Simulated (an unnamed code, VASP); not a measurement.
# Ti2InC6 in VASP and in the unnamed code

The input INCAR:

```
SYSTEM = Ti2InC6
PREC = Accurate ; ENCUT = 600
EDIFF = 1E-7 ; ISMEAR = 0
SIGMA = 0.1 ; LREAL = .FALSE.
LASPH = .TRUE. ; NELM = 60
ALGO = Normal ; ISIF = 3
LWAVE = .FALSE. ; LCHARG = .FALSE.
GGA = PE ; IBRION = 2
NSW = 90 ; EDIFFG = -0.04
```

File KPOINTS:

```
Automatic mesh
0
G
  4 4 4
  0 0 0
```

File POSCAR:

```
Ti2InC6
1.0
    0.0000000000      3.9088860500      3.9088860500
    3.9088860500      0.0000000000      3.9088860500
    3.9088860500      3.9088860500      0.0000000000
Ti In C
2 1 6
Direct
    0.2500000000      0.2500000000      0.2500000000
    0.7500000000      0.7500000000      0.7500000000
    0.0000000000      0.0000000000      0.0000000000
    0.7638577800      0.2361422200      0.2361422200
    0.2361422200      0.7638577800      0.7638577800
    0.2361422200      0.7638577800      0.2361422200
    0.7638577800      0.2361422200      0.7638577800
    0.2361422200      0.2361422200      0.7638577800
    0.7638577800      0.7638577800      0.2361422200
```

Input for the unnamed code:

```yaml
crystal:
  lattice:
    - [0.0, 3.90888605, 3.90888605]
    - [3.90888605, 0.0, 3.90888605]
    - [3.90888605, 3.90888605, 0.0]
  atoms:
    - { symbol: Ti, position: [0.25, 0.25, 0.25] }
    - { symbol: Ti, position: [0.75, 0.75, 0.75] }
    - { symbol: In, position: [0.0, 0.0, 0.0] }
    - { symbol: C, position: [0.76385778, 0.23614222, 0.23614222] }
    - { symbol: C, position: [0.23614222, 0.76385778, 0.76385778] }
    - { symbol: C, position: [0.23614222, 0.76385778, 0.23614222] }
    - { symbol: C, position: [0.76385778, 0.23614222, 0.76385778] }
    - { symbol: C, position: [0.23614222, 0.23614222, 0.76385778] }
    - { symbol: C, position: [0.76385778, 0.76385778, 0.23614222] }
basis:
  ecutwfc: 420
kpoints:
  mp_grid: { grid: [4, 4, 4] }
hamiltonian:
  xc: pbe
scf:
  occupations: { method: gaussian, width: 0.1 }
  lower_state_search: "off"
output:
  forces: true
  stress: true
  eigenvalues: true
relax:
  adjacent_minimum: "off"
  f_tol: 0.04
  max_steps: 70
  cell: { stress_tol: 0.4 }
```

Change from the starting cell: species swapped into the Rb2TcCl6 type (Fm-3m, No. 225).

Alike in both runs: task relaxation of cell and atoms; functional PBE; k mesh 4 × 4 × 4; occupations gaussian, width 0.1 eV; no spin polarisation.

```csv
,VASP,unnamed code
version,VASP 6.6.1,unnamed code
potentials or method,"VASP PAW PBE potentials, release 64 (Ti_sv, In_d, C), cutoff 600 eV","scalar-relativistic, plane waves, PAW"
valence electrons in the cell,61,61
```

```tsv
	VASP	unnamed code	unnamed code less VASP
gap on the k mesh at the Fermi level, each at its own relaxed structure (eV)	none	none	-
relaxed volume (Å³/atom)	9.63	9.63	-0.002
relaxed cell length with the largest relative difference (Å)	4.967	4.967	-0.0003
```

A gap of «none» marks a metal or a gap that the smearing closes.

Noted on VASP's run: the volume moved by over 15 %.

Time and hardware:

- unnamed code: 13 s of wall time on 1 thread of an Intel Xeon 6975P-C (Granite Rapids), started by `dft run input.yaml --threads 1 --pin off --max-ram 2048MiB --backend cpu --events-out ev --progress --plain --runs-dir out`.

Each run was timed once on a host shared with other jobs, which can slow it. The unnamed code's time covers its whole relaxation, of 8 steps. The unnamed code was a development build.
